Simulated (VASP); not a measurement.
# CoSn3 (Pm-3m) in VASP: notebook

CoSn3 is run at these levels: PBE, r2SCAN; tasks: single point.

Program: VASP 6.6.1. These are calculated values, not measurements. Logs are shortened: lines on timing, memory, paths and dates and some standing lists are left out, and cuts for length are marked.

## Step 1: The cell of the first run

Symmetry: Pm-3m, No. 221, cubic system. Conventional cell: a = 4.492 Å, b = 4.492 Å, c = 4.492 Å, α = 90.00°, β = 90.00°, γ = 90.00°. Within 4.2 Å of Sn (site symmetry 4/mmm) lie 8 Sn at 3.18 Å and 4 Co at 3.18 Å. Co (site symmetry m-3m) has 12 Sn at 3.18 Å within 4.2 Å.

## Step 2: Single point, PBE, collinear spin, ferromagnetic start

File INCAR:

```
SYSTEM = CoSn3
ALGO = Normal
EDIFF = 1E-6
ENCUT = 520
GGA = PE
ISIF = 2
ISMEAR = 0
ISPIN = 2
LASPH = .TRUE.
LCHARG = .FALSE.
LMAXMIX = 4
LORBIT = 11
LREAL = .FALSE.
LWAVE = .FALSE.
MAGMOM = 0 0 0 1.81
NBANDS = 38
NELM = 150
PREC = Accurate
SIGMA = 0.1
```

File KPOINTS:

```
k-points
0
G
  10 10 10
  0 0 0
```

File POSCAR:

```
CoSn3
1.0
    4.4922809632      0.0000000000      0.0000000000
    0.0000000000      4.4922809632      0.0000000000
    0.0000000000      0.0000000000      4.4922809632
Sn Co
3 1
Direct
    0.0000000000      0.5000000000      0.5000000000
    0.5000000000      0.0000000000      0.5000000000
    0.5000000000      0.5000000000      0.0000000000
    0.0000000000      0.0000000000      0.0000000000
```

Potentials or basis: VASP PAW PBE potentials, release 64 (Sn_d, Co).

Command:

```bash
> cat potpaw_PBE.64/Sn_d/POTCAR potpaw_PBE.64/Co/POTCAR > POTCAR
> mpirun -np 1 vasp_std > vasp.out
```

OUTCAR:

```text
SYSTEM = CoSn3
   EDIFF = 1E-6
   ENCUT = 520
   GGA = PE
   ISIF = 2
   ISMEAR = 0
   ISPIN = 2
   LASPH = .TRUE.
   LORBIT = 11
   LREAL = .FALSE.
   NELM = 150
   PREC = Accurate

 ion  position               nearest neighbor table
   1  0.000  0.500  0.500-   2 3.18   3 3.18   4 3.18   3 3.18   4 3.18   2 3.18   4 3.18   4 3.18
                             2 3.18   3 3.18   3 3.18   2 3.18
   2  0.500  0.000  0.500-   1 3.18   3 3.18   4 3.18   3 3.18   4 3.18   1 3.18   3 3.18   3 3.18
                             1 3.18   4 3.18   4 3.18   1 3.18
   3  0.500  0.500  0.000-   1 3.18   2 3.18   4 3.18   1 3.18   2 3.18   2 3.18   4 3.18   2 3.18
                             1 3.18   4 3.18   1 3.18   4 3.18
   4  0.000  0.000  0.000-   1 3.18   2 3.18   3 3.18   1 3.18   2 3.18   1 3.18   3 3.18   1 3.18
                             2 3.18   3 3.18   2 3.18   3 3.18

  LATTYP: Found a simple cubic cell.
 ALAT       =     4.4922809632

  Lattice vectors:

 A1 = (   4.4922809632,   0.0000000000,   0.0000000000)
 A2 = (   0.0000000000,   4.4922809632,   0.0000000000)
 A3 = (   0.0000000000,   0.0000000000,   4.4922809632)

Analysis of symmetry for initial positions (statically):
=====================================================================
 Subroutine PRICEL returns:
 Original cell was already a primitive cell.

 Routine SETGRP: Setting up the symmetry group for a
 simple cubic supercell.

 Subroutine GETGRP returns: Found 48 space group operations
 (whereof 48 operations were pure point group operations)
 out of a pool of 48 trial point group operations.

The static configuration has the point symmetry O_h .

Analysis of symmetry for dynamics (positions and initial velocities):
=====================================================================
 Subroutine PRICEL returns:
 Original cell was already a primitive cell.

 Routine SETGRP: Setting up the symmetry group for a
 simple cubic supercell.

 Subroutine GETGRP returns: Found 48 space group operations
 (whereof 48 operations were pure point group operations)
 out of a pool of 48 trial point group operations.

The dynamic configuration has the point symmetry O_h .

Analysis of structural, dynamic, and magnetic symmetry:
=====================================================================
 Subroutine PRICEL returns:
 Original cell was already a primitive cell.

 Routine SETGRP: Setting up the symmetry group for a
 simple cubic supercell.

 Subroutine GETGRP returns: Found 48 space group operations
 (whereof 48 operations were pure point group operations)
 out of a pool of 48 trial point group operations.

The overall configuration has the point symmetry O_h .

 Subroutine INISYM returns: Found 48 space group operations
 (whereof 48 operations are pure point group operations),
 and found     1 'primitive' translations

----------------------------------------------------------------------------------------

                                     Primitive cell

  volume of cell :      90.6569

  direct lattice vectors                    reciprocal lattice vectors
     4.492280963  0.000000000  0.000000000     0.222604064  0.000000000  0.000000000
     0.000000000  4.492280963  0.000000000     0.000000000  0.222604064  0.000000000
     0.000000000  0.000000000  4.492280963     0.000000000  0.000000000  0.222604064

  length of vectors
     4.492280963  4.492280963  4.492280963     0.222604064  0.222604064  0.222604064

  position of ions in fractional coordinates (direct lattice)
     0.000000000  0.500000000  0.500000000
     0.500000000  0.000000000  0.500000000
     0.500000000  0.500000000  0.000000000
     0.000000000  0.000000000  0.000000000

  ion indices of the primitive-cell ions
   primitive index   ion index
                 1           1
                 2           2
                 3           3
                 4           4

----------------------------------------------------------------------------------------

 KPOINTS: k-points

Automatic generation of k-mesh.
 Grid dimensions read from file:
 generate k-points for:   10   10   10

 Generating k-lattice:

  Cartesian coordinates                     Fractional coordinates (reciprocal lattice)
     0.022260406  0.000000000  0.000000000     0.100000000  0.000000000  0.000000000
     0.000000000  0.022260406  0.000000000     0.000000000  0.100000000  0.000000000
     0.000000000  0.000000000  0.022260406     0.000000000  0.000000000  0.100000000

  Length of vectors
     0.022260406  0.022260406  0.022260406

  Shift w.r.t. Gamma in fractional coordinates (k-lattice)
     0.000000000  0.000000000  0.000000000

 Subroutine IBZKPT returns following result:
 ===========================================

 Found     56 irreducible k-points:

 Following reciprocal coordinates:
            Coordinates               Weight
  0.000000  0.000000  0.000000      1.000000
  0.100000  0.000000  0.000000      6.000000
  0.200000  0.000000  0.000000      6.000000
  0.300000  0.000000  0.000000      6.000000
  0.400000  0.000000  0.000000      6.000000
  0.500000  0.000000  0.000000      3.000000
[... 16 lines left out ...]
  0.200000  0.100000  0.100000     24.000000
  0.300000  0.100000  0.100000     24.000000
 [... further k-points ...]
   k-points           NKPTS =     56   k-points in BZ     NKDIM =     56   number of bands    NBANDS=     38
   number of dos      NEDOS =    301   number of ions     NIONS =      4
   total plane-waves  NPLWV =  46656
   dimension x,y,z NGX =    36 NGY =   36 NGZ =   36
   dimension x,y,z NGXF=    72 NGYF=   72 NGZF=   72
   ions per type =               3   1
   NGX,Y,Z   is equivalent  to a cutoff of  13.32, 13.32, 13.32 a.u.
   NGXF,Y,Z  is equivalent  to a cutoff of  26.65, 26.65, 26.65 a.u.
 SYSTEM =  CoSn3
   PREC   = accura    normal or accurate (medium, high low for compatibility)
   ISTART =      0    job   : 0-new  1-cont  2-samecut
   ICHARG =      2    charge: 1-file 2-atom 10-const
   ISPIN  =      2    spin polarized calculation?
   LNONCOLLINEAR =      F non collinear calculations
   LSORBIT =      F    spin-orbit coupling
   LASPH  =      T    aspherical Exc in radial PAW
   ENCUT  =  520.0 eV  38.22 Ry    6.18 a.u.   8.35  8.35  8.35*2*pi/ulx,y,z
   NELM   =    150;   NELMIN=  2; NELMDL= -5     # of ELM steps
   EDIFF  = 0.1E-05   stopping-criterion for ELM
   LREAL  =      F    real-space projection
[... 7 lines left out ...]
   TEBEG  =    0.0;   TEEND  =   0.0 temperature during run
   PSTRESS=    0.0 pullay stress
   NELECT =      51.0000    total number of electrons
   NUPDOWN=      -1.0000    fix difference up-down
   EMIN   =  10.00;   EMAX   =-10.00  energy-range for DOS
   EFERMI =   0.00;   METHOD = LEGACY
   ISMEAR =     0;   SIGMA  =   0.10  broadening in eV -4-tet -1-fermi 0-gaus
   EFERMI_NEDOS =   21; number of points for ismear=-14 and -15
   IALGO  =     38    algorithm
   IMIX   =      4    mixing-type and parameters
     AMIX     =   0.40;   BMIX     =  1.00
     AMIX_MAG =   1.60;   BMIX_MAG =  1.00
  volume/ion in A,a.u.               =      22.66       152.95
  Fermi-wavevector in a.u.,A,eV,Ry     =   1.351444  2.553858 24.849684  1.826400
  Thomas-Fermi vector in A             =   2.478865
   LORBIT       =     11    0 simple, 1 ext, 2 COOP (PROOUT), +10 PAW based schemes
   GGA     = PE    functional components
   LHFCALC =     F    Hartree Fock is set to
   AEXX    =    0.0000 exact exchange contribution
   IVDW    =     0    specifies the selected vdW correction
   LEPSILON=     F    determine dielectric tensor
   LRPA    =     F    only Hartree local field effects (RPA)
 spin polarized calculation
 Gauss-broadening in eV      SIGMA  =   0.10
  energy-cutoff  :      520.00
  volume of cell :       90.66
 maximum number of plane-waves:      2469
 NGX is ok and might be reduce to    36
   NGX = 17   NGY = 17   NGZ = 17

 number of electron      50.9999988 magnetization       1.4563428

 Free energy of the ion-electron system (eV)
  ---------------------------------------------------
  ext. energy  EPLUGINS =         0.00000000
  ---------------------------------------------------
  free energy    TOTEN  =       -16.82965850 eV

  energy without entropy =      -16.80831337  energy(sigma->0) =      -16.81898594

 E-fermi :   8.6522     XC(G=0): -10.8593

 val. band max:        8.6460606031   @ k =   0.4000   0.3000   0.2000
 cond. band min:       8.6541570624   @ k =   0.5000   0.4000   0.3000
 fundamental gap:      0.0080964594
 Fermi energy:         8.6522067053

 spin component 1

 k-point     1 :       0.0000    0.0000    0.0000
  band No.  band energies     occupation
      1     -13.0760      1.00000
      2     -13.0760      1.00000
      3     -13.0760      1.00000
      4     -13.0599      1.00000
      5     -12.9137      1.00000
      6     -12.9137      1.00000
[... 29 lines left out ...]
     36      16.1946      0.00000
     37      16.3596      0.00000

 k-point     2 :       0.1000    0.0000    0.0000
  band No.  band energies     occupation
      1     -13.0749      1.00000
      2     -13.0673      1.00000
      3     -13.0673      1.00000
      4     -13.0539      1.00000
      5     -12.9129      1.00000
      6     -12.9086      1.00000
[... 29 lines left out ...]
     36      16.7887      0.00000
     37      16.7887      0.00000
[... 838 lines left out ...]
     36      17.0664      0.00000
     37      17.3079      0.00000

 k-point    24 :       0.3000    0.1000    0.1000
  band No.  band energies     occupation
      1     -13.0541      1.00000
      2     -13.0143      1.00000
      3     -12.9984      1.00000
      4     -12.9860      1.00000
      5     -12.9011      1.00000
      6     -12.8682      1.00000
[... 29 lines left out ...]
     36      17.5658      0.00000
     37      18.4274      0.00000

 [... further k-points ...]

 spin component 2

 k-point     1 :       0.0000    0.0000    0.0000
  band No.  band energies     occupation
      1     -13.0728      1.00000
      2     -13.0728      1.00000
      3     -13.0728      1.00000
      4     -13.0536      1.00000
      5     -12.9158      1.00000
      6     -12.9158      1.00000
[... 29 lines left out ...]
     36      16.2994      0.00000
     37      16.3952      0.00000

 k-point     2 :       0.1000    0.0000    0.0000
  band No.  band energies     occupation
      1     -13.0717      1.00000
      2     -13.0641      1.00000
      3     -13.0641      1.00000
      4     -13.0476      1.00000
      5     -12.9150      1.00000
      6     -12.9107      1.00000
[... 29 lines left out ...]
     36      16.8572      0.00000
     37      16.8760      0.00000
[... 838 lines left out ...]
     36      17.1076      0.00000
     37      17.4073      0.00000

 k-point    24 :       0.3000    0.1000    0.1000
  band No.  band energies     occupation
      1     -13.0506      1.00000
      2     -13.0097      1.00000
      3     -12.9955      1.00000
      4     -12.9817      1.00000
      5     -12.9027      1.00000
      6     -12.8698      1.00000
[... 29 lines left out ...]
     36      17.6774      0.00000
     37      18.4584      0.00000

 [... further k-points ...]

 [bands above 37 left out]

------------------------ aborting loop because EDIFF is reached ----------------------------------------

  FORCE on cell =-STRESS in cart. coord.  units (eV):
  Direction    XX          YY          ZZ          XY          YZ          ZX
  --------------------------------------------------------------------------------------
  -------------------------------------------------------------------------------------
  Total       -0.0474724     -0.0474724     -0.0474724      0.0000000     -0.0000000     -0.0000000
  in kB       -0.8389795     -0.8389795     -0.8389795      0.0000000     -0.0000000     -0.0000000
  external PRESSURE =      -0.8389795 kB  Pullay stress =       0.0000000 kB

 VOLUME and BASIS-vectors are now :
 -----------------------------------------------------------------------------
  energy-cutoff  :      520.00
  volume of cell :       90.66
      direct lattice vectors                 reciprocal lattice vectors
     4.492280963  0.000000000  0.000000000     0.222604064  0.000000000  0.000000000
     0.000000000  4.492280963  0.000000000     0.000000000  0.222604064  0.000000000
     0.000000000  0.000000000  4.492280963     0.000000000  0.000000000  0.222604064

 POSITION                                       TOTAL-FORCE (eV/Angst)
 -----------------------------------------------------------------------------------
      0.00000      2.24614      2.24614         0.000000      0.000000      0.000000
      2.24614      0.00000      2.24614         0.000000      0.000000      0.000000
      2.24614      2.24614      0.00000         0.000000      0.000000      0.000000
      0.00000      0.00000      0.00000         0.000000      0.000000      0.000000
 -----------------------------------------------------------------------------------
    total drift:                                0.000000      0.000000      0.000000

  FREE ENERGIE OF THE ION-ELECTRON SYSTEM (eV)
  ---------------------------------------------------
  free  energy   TOTEN  =       -16.8296585018 eV

  energy  without entropy=      -16.8083133712  energy(sigma->0) =      -16.81898594

 total charge

# of ion       s       p       d       tot
------------------------------------------
    1        1.265   0.957   9.996  12.218
    2        1.265   0.957   9.996  12.218
    3        1.265   0.957   9.996  12.218
    4        0.323   0.172   7.319   7.813
--------------------------------------------------
tot          4.117   3.041  37.308  44.466

 magnetization (x)

# of ion       s       p       d       tot
------------------------------------------
    1        0.014  -0.016  -0.002  -0.003
    2        0.014  -0.016  -0.002  -0.003
    3        0.014  -0.016  -0.002  -0.003
    4        0.017   0.010   1.479   1.506
--------------------------------------------------
tot          0.059  -0.036   1.473   1.497
```

Wall time 2.8 min (1 thread of Intel Xeon 6975P-C (Granite Rapids), shared host); peak memory 0.42 GiB.

What came out:

```
Free energy                                           : -16.8297 eV
Pressure                                              : -0.1 GPa
Net moment                                            : 1.46 μB per cell
Site moments                                          : Sn -0.00; Co +1.51 μB
Valence electrons inside the program's atomic spheres : Sn 12.22; Co 7.81
```

Caveat: spin-orbit coupling is left out, which moves the levels of the heavy elements.

## Step 3: Single point, PBE, collinear spin, ferromagnetic start

File INCAR:

```
SYSTEM = CoSn3
ALGO = Fast ; EDIFF = 1E-7
ENCUT = 520 ; GGA = PE
ISIF = 2 ; ISMEAR = 0
ISPIN = 2 ; LASPH = .TRUE.
LCHARG = .FALSE. ; LMAXMIX = 4
LORBIT = 11 ; LREAL = .FALSE.
LWAVE = .FALSE. ; MAGMOM = 0 0 0 0.5
NBANDS = 38 ; NELM = 150
PREC = Accurate ; SIGMA = 0.1
```

KPOINTS is that of step 2.

POSCAR is that of step 2.

Potentials or basis: VASP PAW PBE potentials, release 64 (Sn_d, Co).

Command:

```bash
> cat potpaw_PBE.64/Sn_d/POTCAR potpaw_PBE.64/Co/POTCAR > POTCAR
> mpirun -np 1 vasp_std > vasp.out
```

Run time: 13 min. Hardware: 1 thread of Intel Xeon 8259CL, shared host; peak memory 0.43 GiB.

Results (log left out):

| Item | Value |
| --- | --- |
| Free energy | -16.8297 eV |
| Pressure | -0.1 GPa |
| Net moment | 1.46 μB per cell |
| Site moments | Sn -0.00; Co +1.51 μB |
| Valence electrons inside the program's atomic spheres | Sn 12.22; Co 7.81 |

Levels at points of the mesh, in eV from the Fermi level:
Spin up:
```tsv
k point	band 24	band 25	band 26	band 27	band 28	band 29
(0.00, 0.00, 0.00)	-1.87	-1.04	-1.04	-0.02	3.04	3.04
(0.50, 0.00, 0.00)	-0.62	-0.62	-0.29	-0.29	-0.06	0.73
(0.50, 0.50, 0.00)	-1.40	-0.06	0.19	1.11	1.11	1.47
(0.50, 0.50, 0.50)	-1.47	-1.47	-1.36	-1.36	-1.24	7.12
```
Spin down:
| k point | band 22 | band 23 | band 24 | band 25 | band 26 | band 27 | band 28 | band 29 |
| --- | --- | --- | --- | --- | --- | --- | --- | --- |
| (0.00, 0.00, 0.00) | -0.23 | -0.23 | -0.23 | -0.15 | -0.15 | 0.17 | 2.98 | 2.98 |
| (0.50, 0.00, 0.00) | -0.69 | -0.30 | -0.30 | -0.21 | 0.24 | 0.56 | 0.56 | 0.74 |
| (0.50, 0.50, 0.00) | -0.57 | -0.51 | -0.47 | 0.20 | 0.51 | 1.09 | 1.09 | 2.07 |
| (0.50, 0.50, 0.50) | -4.08 | -1.02 | -0.40 | -0.40 | 0.24 | 0.24 | 0.24 | 7.14 |

Caveat: spin-orbit coupling is left out, which moves the levels of the heavy elements.

(Continued in part 2 of 2.)
